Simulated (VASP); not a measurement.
Input of a VASP 6.6.1 run:

INCAR

```
PREC     = Accurate       # precision mode
ENCUT    = 520            # plane-wave cutoff, eV
EDIFF    = 1E-6           # SCF threshold, eV
ISMEAR   = -1             # smearing method
SIGMA    = 0.1            # smearing width, eV
LREAL    = False          # projectors in reciprocal space
LASPH    = True           # aspherical terms in the spheres
NELM     = 80             # most SCF steps
ALGO     = Normal         # electronic algorithm
ISIF     = 2              # what is computed and relaxed
LWAVE    = False          # write WAVECAR
LCHARG   = False          # write CHGCAR
GGA      = CA             # functional
NBANDS   = 18             # bands
```

Contents of KPOINTS:

```
regular mesh
0
Gamma
  14 14 14
```

The input POSCAR:

```
Lu
1.0
   -1.4129347994      1.4129347994      1.4129347994
    1.4129347994     -1.4129347994      1.4129347994
    1.4129347994      1.4129347994     -1.4129347994
Lu
1
Direct
    0.0000000000      0.0000000000      0.0000000000
```

Potentials or basis: VASP PAW PBE potentials, release 64 (Lu).

Launch:

```bash
$ cat potpaw_PBE.64/Lu/POTCAR > POTCAR
$ mpirun -np 1 vasp_std > vasp.out
```

Question: Estimate the pressure.

Answer: 194.1 GPa.

Question: Estimate the band gap on the k mesh.

Answer: Zero (an odd number of electrons rules out a gap without spin polarisation).

Caveat: the cell stands under pressure; the PAW data sets were made with another functional, which shifts forces and pressure a little; spin-orbit coupling is left out, which moves the levels of the heavy elements.

Run time: the LDA single point behind this took 27 s on one MPI rank of AMD EPYC 7R43 (Zen 3). The host was shared, so the time is rough.
